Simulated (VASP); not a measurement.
# Ba2AlO (P4/mmm) in VASP: further runs

Runs on Ba2AlO. Level: PBE. Tasks: single point.

All numbers are computed with VASP 6.6.1; they aren't measurements. Logs are shortened: lines on timing, memory, paths and dates and some standing lists are left out, and cuts for length are marked.

### 1 The cell of the first run

The structure is tetragonal, space group P4/mmm (No. 123). Conventional cell: a = 3.433 Å, b = 3.433 Å, c = 7.530 Å, α = 90.00°, β = 90.00°, γ = 90.00°. Within 4.0 Å of Ba (site symmetry 4mm) lie 4 Al at 3.02 Å and 4 O at 3.12 Å and 6 Ba at 3.43 to 3.92 Å. Within 4.0 Å of Al (site symmetry 4/mmm) lie 8 Ba at 3.02 Å and 4 Al at 3.43 Å and 2 O at 3.76 Å. O (site symmetry 4/mmm) has 8 Ba at 3.12 Å and 4 O at 3.43 Å and 2 Al at 3.76 Å within 4.1 Å.

The cell was generated, and may not be a known phase.

### 2 Single point, PBE

Contents of INCAR:

```
PREC = Accurate
ENCUT = 1340
EDIFF = 1E-6
ISMEAR = 0
SIGMA = 0.1
LREAL = F
LASPH = T
NELM = 120
ALGO = Normal
ISIF = 2
LWAVE = F
LCHARG = F
GGA = PE
NBANDS = 22
GGA_COMPAT = F
```

Contents of KPOINTS:

```
regular mesh
0
Gamma
  6 6 2
```

Contents of POSCAR:

```
Ba2AlO
1.0
    3.4332333200      0.0000000000      0.0000000000
    0.0000000000      3.4332333200      0.0000000000
    0.0000000000      0.0000000000      7.5295059300
Ba Al O
2 1 1
Direct
    0.0000000000      0.0000000000      0.7604988200
    0.0000000000      0.0000000000      0.2395011800
    0.5000000000      0.5000000000      0.0000000000
    0.5000000000      0.5000000000      0.5000000000
```

Potentials or basis: VASP PAW PBE potentials, release 64 (Ba_sv, Al, O_h).

Launch:

```bash
cat potpaw_PBE.64/Ba_sv/POTCAR potpaw_PBE.64/Al/POTCAR potpaw_PBE.64/O_h/POTCAR > POTCAR
mpirun -np 1 vasp_std > vasp.out
```

OUTCAR:

```text
PREC = Accurate
   ENCUT = 1340
   EDIFF = 1E-6
   ISMEAR = 0
   LREAL = F
   LASPH = T
   NELM = 120
   ISIF = 2
   GGA = PE

 ion  position               nearest neighbor table
   1  0.000  0.000  0.760-   3 3.02   3 3.02   3 3.02   3 3.02   4 3.12   4 3.12   4 3.12   4 3.12
                             2 3.61   2 3.92
   2  0.000  0.000  0.240-   3 3.02   3 3.02   3 3.02   3 3.02   4 3.12   4 3.12   4 3.12   4 3.12
                             1 3.61   1 3.92
   3  0.500  0.500  0.000-   1 3.02   2 3.02   1 3.02   2 3.02   1 3.02   2 3.02   1 3.02   2 3.02

   4  0.500  0.500  0.500-   1 3.12   2 3.12   1 3.12   2 3.12   1 3.12   2 3.12   1 3.12   2 3.12

  LATTYP: Found a simple tetragonal cell.
 ALAT       =     3.4332333200
 C/A-ratio  =     2.1931238655

  Lattice vectors:

 A1 = (   3.4332333200,   0.0000000000,   0.0000000000)
 A2 = (   0.0000000000,   3.4332333200,   0.0000000000)
 A3 = (   0.0000000000,   0.0000000000,   7.5295059300)

Analysis of symmetry for initial positions (statically):
=====================================================================
 Subroutine PRICEL returns:
 Original cell was already a primitive cell.

 Routine SETGRP: Setting up the symmetry group for a
 simple tetragonal supercell.

 Subroutine GETGRP returns: Found 16 space group operations
 (whereof 16 operations were pure point group operations)
 out of a pool of 16 trial point group operations.

The static configuration has the point symmetry D_4h.

Analysis of symmetry for dynamics (positions and initial velocities):
=====================================================================
 Subroutine PRICEL returns:
 Original cell was already a primitive cell.

 Routine SETGRP: Setting up the symmetry group for a
 simple tetragonal supercell.

 Subroutine GETGRP returns: Found 16 space group operations
 (whereof 16 operations were pure point group operations)
 out of a pool of 16 trial point group operations.

The dynamic configuration has the point symmetry D_4h.

 Subroutine INISYM returns: Found 16 space group operations
 (whereof 16 operations are pure point group operations),
 and found     1 'primitive' translations

----------------------------------------------------------------------------------------

                                     Primitive cell

  volume of cell :      88.7510

  direct lattice vectors                    reciprocal lattice vectors
     3.433233320  0.000000000  0.000000000     0.291270621  0.000000000  0.000000000
     0.000000000  3.433233320  0.000000000     0.000000000  0.291270621  0.000000000
     0.000000000  0.000000000  7.529505930     0.000000000  0.000000000  0.132810839

  length of vectors
     3.433233320  3.433233320  7.529505930     0.291270621  0.291270621  0.132810839

  position of ions in fractional coordinates (direct lattice)
     0.000000000  0.000000000  0.760498820
     0.000000000  0.000000000  0.239501180
     0.500000000  0.500000000  0.000000000
     0.500000000  0.500000000  0.500000000

  ion indices of the primitive-cell ions
   primitive index   ion index
                 1           1
                 2           2
                 3           3
                 4           4

----------------------------------------------------------------------------------------

 KPOINTS: regular mesh

Automatic generation of k-mesh.
 Grid dimensions read from file:
 generate k-points for:    6    6    2

 Generating k-lattice:

  Cartesian coordinates                     Fractional coordinates (reciprocal lattice)
     0.048545103  0.000000000  0.000000000     0.166666667  0.000000000  0.000000000
     0.000000000  0.048545103  0.000000000     0.000000000  0.166666667  0.000000000
     0.000000000  0.000000000  0.066405420     0.000000000  0.000000000  0.500000000

  Length of vectors
     0.048545103  0.048545103  0.066405420

  Shift w.r.t. Gamma in fractional coordinates (k-lattice)
     0.000000000  0.000000000  0.000000000

 Subroutine IBZKPT returns following result:
 ===========================================

 Found     20 irreducible k-points:

 Following reciprocal coordinates:
            Coordinates               Weight
  0.000000  0.000000  0.000000      1.000000
  0.166667  0.000000  0.000000      4.000000
  0.333333  0.000000  0.000000      4.000000
  0.500000  0.000000  0.000000      2.000000
  0.166667  0.166667  0.000000      4.000000
  0.333333  0.166667  0.000000      8.000000
[... 12 lines left out ...]
  0.500000  0.333333  0.500000      4.000000
  0.500000  0.500000  0.500000      1.000000
   k-points           NKPTS =     20   k-points in BZ     NKDIM =     20   number of bands    NBANDS=     22
   number of dos      NEDOS =    301   number of ions     NIONS =      4
   total plane-waves  NPLWV = 158760
   dimension x,y,z NGX =    42 NGY =   42 NGZ =   90
   dimension x,y,z NGXF=    84 NGYF=   84 NGZF=  180
   ions per type =               2   1   1
   NGX,Y,Z   is equivalent  to a cutoff of  20.34, 20.34, 19.87 a.u.
   NGXF,Y,Z  is equivalent  to a cutoff of  40.67, 40.67, 39.74 a.u.
 SYSTEM =  unknown system
   PREC   = accura    normal or accurate (medium, high low for compatibility)
   ISTART =      0    job   : 0-new  1-cont  2-samecut
   ICHARG =      2    charge: 1-file 2-atom 10-const
   ISPIN  =      1    spin polarized calculation?
   LNONCOLLINEAR =      F non collinear calculations
   LSORBIT =      F    spin-orbit coupling
   LASPH  =      T    aspherical Exc in radial PAW
   ENCUT  = 1340.0 eV  98.49 Ry    9.92 a.u.  10.25 10.25 22.47*2*pi/ulx,y,z
   NELM   =    120;   NELMIN=  2; NELMDL= -5     # of ELM steps
   EDIFF  = 0.1E-05   stopping-criterion for ELM
   LREAL  =      F    real-space projection
   EDIFFG = 0.1E-04   stopping-criterion for IOM
   NSW    =      0    number of steps for IOM
   IBRION =     -1    ionic relax: 0-MD 1-quasi-New 2-CG
   NFREE  =      0    steps in history (QN), initial steepest desc. (CG)
   ISIF   =      2    stress and relaxation
   ISYM   =      2    0-nonsym 1-usesym 2-fastsym
   POTIM  = 0.5000    time-step for ionic-motion
   TEBEG  =    0.0;   TEEND  =   0.0 temperature during run
   PSTRESS=    0.0 pullay stress
   NELECT =      29.0000    total number of electrons
   NUPDOWN=      -1.0000    fix difference up-down
   EMIN   =  10.00;   EMAX   =-10.00  energy-range for DOS
   EFERMI =   0.00;   METHOD = LEGACY
   ISMEAR =     0;   SIGMA  =   0.10  broadening in eV -4-tet -1-fermi 0-gaus
   EFERMI_NEDOS =   21; number of points for ismear=-14 and -15
   IALGO  =     38    algorithm
   IMIX   =      4    mixing-type and parameters
     AMIX     =   0.40;   BMIX     =  1.00
     AMIX_MAG =   1.60;   BMIX_MAG =  1.00
  volume/ion in A,a.u.               =      22.19       149.73
  Fermi-wavevector in a.u.,A,eV,Ry     =   1.127586  2.130829 17.299139  1.271451
  Thomas-Fermi vector in A             =   2.264273
   LORBIT       =      0    0 simple, 1 ext, 2 COOP (PROOUT), +10 PAW based schemes
   GGA     = PE    functional components
   LHFCALC =     F    Hartree Fock is set to
   AEXX    =    0.0000 exact exchange contribution
   IVDW    =     0    specifies the selected vdW correction
   LEPSILON=     F    determine dielectric tensor
   LRPA    =     F    only Hartree local field effects (RPA)
 non-spin polarized calculation
 Gauss-broadening in eV      SIGMA  =   0.10
  energy-cutoff  :     1340.00
  volume of cell :       88.75
 maximum number of plane-waves:      9924
 NGX is ok and might be reduce to    42
   NGX = 21   NGY = 21   NGZ = 45

 number of electron      29.0000001 magnetization

 Free energy of the ion-electron system (eV)
  ---------------------------------------------------
  ext. energy  EPLUGINS =         0.00000000
  ---------------------------------------------------
  free energy    TOTEN  =       -13.16866285 eV

  energy without entropy =      -13.15268308  energy(sigma->0) =      -13.16067297

 E-fermi :   4.4739     XC(G=0):  -9.9982

 val. band max:        4.4536181692   @ k =   0.3333   0.3333   0.0000
 cond. band min:       4.5009778750   @ k =   0.1667   0.0000   0.5000
 fundamental gap:      0.0473597057
 Fermi energy:         4.4739255825

 k-point     1 :       0.0000    0.0000    0.0000
  band No.  band energies     occupation
      1     -23.4797      2.00000
      2     -23.3356      2.00000
      3     -11.4894      2.00000
      4      -9.2239      2.00000
      5      -8.1372      2.00000
      6      -7.7421      2.00000
[... 14 lines left out ...]
     21      11.0613      0.00000
     22      11.0671      0.00000

 k-point     2 :       0.1667    0.0000    0.0000
  band No.  band energies     occupation
      1     -23.4086      2.00000
      2     -23.2684      2.00000
      3     -11.4321      2.00000
      4      -9.2761      2.00000
      5      -8.2906      2.00000
      6      -8.2430      2.00000
[... 14 lines left out ...]
     21      10.1069      0.00000
     22      10.5461      0.00000

 k-point     3 :       0.3333    0.0000    0.0000
  band No.  band energies     occupation
      1     -23.2601      2.00000
      2     -23.1288      2.00000
      3     -11.3864      2.00000
      4      -9.5436      2.00000
      5      -9.3042      2.00000
      6      -8.9284      2.00000
[... 14 lines left out ...]
     21       9.3002      0.00000
     22      10.4535      0.00000
[... 376 lines left out ...]
 k-point    19 :       0.5000    0.3333    0.5000
  band No.  band energies     occupation
      1     -22.9533      2.00000
      2     -22.8853      2.00000
      3     -11.1249      2.00000
      4      -9.6828      2.00000
      5      -9.3950      2.00000
      6      -9.1001      2.00000
[... 14 lines left out ...]
     21      10.0965      0.00000
     22      10.5449      0.00000

 k-point    20 :       0.5000    0.5000    0.5000
  band No.  band energies     occupation
      1     -22.8823      2.00000
      2     -22.8156      2.00000
      3     -11.0200      2.00000
      4      -9.5403      2.00000
      5      -9.5403      2.00000
      6      -9.3918      2.00000
[... 14 lines left out ...]
     21       9.8765      0.00000
     22      12.3829      0.00000

------------------------ aborting loop because EDIFF is reached ----------------------------------------

  FORCE on cell =-STRESS in cart. coord.  units (eV):
  Direction    XX          YY          ZZ          XY          YZ          ZX
  --------------------------------------------------------------------------------------
  -------------------------------------------------------------------------------------
  Total        9.6729783      9.6729783      4.6469348      0.0000000      0.0000000      0.0000000
  in kB      174.6214854    174.6214854     83.8888125      0.0000000      0.0000000      0.0000000
  external PRESSURE =     144.3772611 kB  Pullay stress =       0.0000000 kB

 VOLUME and BASIS-vectors are now :
 -----------------------------------------------------------------------------
  energy-cutoff  :     1340.00
  volume of cell :       88.75
      direct lattice vectors                 reciprocal lattice vectors
     3.433233320  0.000000000  0.000000000     0.291270621  0.000000000  0.000000000
     0.000000000  3.433233320  0.000000000     0.000000000  0.291270621  0.000000000
     0.000000000  0.000000000  7.529505930     0.000000000  0.000000000  0.132810839

 POSITION                                       TOTAL-FORCE (eV/Angst)
 -----------------------------------------------------------------------------------
      0.00000      0.00000      5.72618        -0.000000      0.000000     -4.394386
      0.00000      0.00000      1.80333         0.000000      0.000000      4.394386
      1.71662      1.71662      0.00000         0.000000     -0.000000      0.000000
      1.71662      1.71662      3.76475         0.000000     -0.000000      0.000000
 -----------------------------------------------------------------------------------
    total drift:                                0.000000      0.000000     -0.000000

  FREE ENERGIE OF THE ION-ELECTRON SYSTEM (eV)
  ---------------------------------------------------
  free  energy   TOTEN  =       -13.1686628516 eV

  energy  without entropy=      -13.1526830822  energy(sigma->0) =      -13.16067297
```

It took 2.3 min on 1 thread of AMD EPYC 7R13 (Zen 3), shared host; peak memory 0.46 GiB.

What came out:

```yaml
Free_energy: -13.1687 eV
Pressure: 14.4 GPa
Largest_force: 4.394 eV/Å
Band_gap_on_the_k_mesh: zero (an odd number of electrons rules out a gap without spin polarisation)
```

Forces in eV/Å, atoms in the order of the input:
```
Ba   0.000  0.000 -4.394
Ba   0.000  0.000  4.394
Al   0.000  0.000  0.000
O    0.000  0.000  0.000
```

Levels at points of the mesh, in eV from the Fermi level:
| k point | band 12 | band 13 | band 14 | band 15 | band 16 | band 17 |
| --- | --- | --- | --- | --- | --- | --- |
| (0.00, 0.00, 0.00) | -0.80 | -0.80 | -0.23 | -0.07 | 0.17 | 0.87 |
| (0.50, 0.00, 0.00) | -1.64 | -0.73 | -0.58 | 0.94 | 1.26 | 1.42 |
| (0.50, 0.50, 0.00) | -2.81 | -2.81 | -0.68 | -0.68 | 0.04 | 1.87 |
| (0.00, 0.00, 0.50) | -1.43 | -0.76 | -0.76 | -0.14 | 0.72 | 1.02 |
| (0.50, 0.00, 0.50) | -1.48 | -1.35 | -0.72 | 0.62 | 1.51 | 1.94 |
| (0.50, 0.50, 0.50) | -2.06 | -2.00 | -1.80 | -1.80 | -1.35 | 3.10 |

Caveat: the k points lie up to 0.42 Å⁻¹ apart, too coarse for converged energies and pressures of a metal; spin-orbit coupling is left out, which moves the levels of the heavy elements; forces of over 1 eV/Å act on the atoms, so gaps and moduli don't describe the material at rest.

### 3 Single point, PBE, collinear spin, ferromagnetic start

Contents of INCAR:

```
  PREC = Accurate
  ENCUT = 1340
  EDIFF = 1E-6
  ISMEAR = 0
  SIGMA = 0.1
  LREAL = F
  LASPH = T
  NELM = 200
  ALGO = Normal
  ISIF = 2
  LWAVE = F
  LCHARG = F
  ISPIN = 2
  MAGMOM = 0 0 0 1
  LORBIT = 11
  GGA = PE
  NBANDS = 26
  GGA_COMPAT = F
```

KPOINTS is that of step 2.

POSCAR is that of step 2.

Potentials or basis: VASP PAW PBE potentials, release 64 (Ba_sv, Al, O_h).

Launch:

```bash
cat potpaw_PBE.64/Ba_sv/POTCAR potpaw_PBE.64/Al/POTCAR potpaw_PBE.64/O_h/POTCAR > POTCAR
mpirun -np 1 vasp_std > vasp.out
```

OUTCAR:

```text
PREC = Accurate
   ENCUT = 1340
   EDIFF = 1E-6
   ISMEAR = 0
   LREAL = F
   LASPH = T
   NELM = 200
   ISIF = 2
   ISPIN = 2
   LORBIT = 11
   GGA = PE

 ion  position               nearest neighbor table
   1  0.000  0.000  0.760-   3 3.02   3 3.02   3 3.02   3 3.02   4 3.12   4 3.12   4 3.12   4 3.12
                             2 3.61   2 3.92
   2  0.000  0.000  0.240-   3 3.02   3 3.02   3 3.02   3 3.02   4 3.12   4 3.12   4 3.12   4 3.12
                             1 3.61   1 3.92
   3  0.500  0.500  0.000-   1 3.02   2 3.02   1 3.02   2 3.02   1 3.02   2 3.02   1 3.02   2 3.02
[... 1389 lines left out ...]
      direct lattice vectors                 reciprocal lattice vectors
     3.433233320  0.000000000  0.000000000     0.291270621  0.000000000  0.000000000
     0.000000000  3.433233320  0.000000000     0.000000000  0.291270621  0.000000000
     0.000000000  0.000000000  7.529505930     0.000000000  0.000000000  0.132810839

 POSITION                                       TOTAL-FORCE (eV/Angst)
 -----------------------------------------------------------------------------------
      0.00000      0.00000      5.72618        -0.000000     -0.000000     -4.395152
      0.00000      0.00000      1.80333         0.000000      0.000000      4.395152
      1.71662      1.71662      0.00000        -0.000000      0.000000      0.000000
      1.71662      1.71662      3.76475        -0.000000      0.000000      0.000000
 -----------------------------------------------------------------------------------
    total drift:                                0.000000      0.000000     -0.000000

  FREE ENERGIE OF THE ION-ELECTRON SYSTEM (eV)
  ---------------------------------------------------
  free  energy   TOTEN  =       -13.1686627131 eV

  energy  without entropy=      -13.1526845672  energy(sigma->0) =      -13.16067364

 total charge

# of ion       s       p       d       tot
------------------------------------------
    1        2.043   5.555   0.569   8.168
    2        2.043   5.555   0.569   8.168
    3        0.545   0.375   0.000   0.920
    4        1.058   2.210   0.000   3.268
--------------------------------------------------
tot          5.691  13.695   1.138  20.524

 magnetization (x)

# of ion       s       p       d       tot
------------------------------------------
    1        0.000  -0.000  -0.000  -0.000
    2        0.000  -0.000  -0.000  -0.000
    3       -0.000  -0.000   0.000  -0.000
    4       -0.000  -0.000   0.000  -0.000
--------------------------------------------------
tot          0.000  -0.000  -0.000  -0.000
```

Run time: 6 min. Hardware: 1 thread of Intel Xeon Platinum 8259CL at 2.50GHz (Skylake/Cascade Lake), shared host; peak memory 0.69 GiB.

What came out:

| Property | Result |
| --- | --- |
| Free energy | -13.1687 eV |
| Pressure | 14.4 GPa |
| Largest force | 4.395 eV/Å |
| Net moment | 0.00 μB per cell |
| Valence electrons inside the program's atomic spheres | Ba 8.17; Al 0.92; O 3.27 |

Forces in eV/Å, atoms in the order of the input:
```
Ba   0.000  0.000 -4.395
Ba   0.000  0.000  4.395
Al   0.000  0.000  0.000
O    0.000  0.000  0.000
```

Stress tensor (GPa, compression positive):
```
17.47  0.00  0.00
 0.00 17.47  0.00
 0.00  0.00  8.39
```

Caveat: the k points lie up to 0.42 Å⁻¹ apart; spin-orbit coupling is left out, which moves the levels of the heavy elements; forces of over 1 eV/Å act on the atoms, so gaps and moduli don't describe the material at rest.

The gap in the log of VASP goes by the Fermi energy; the results here count the filled bands.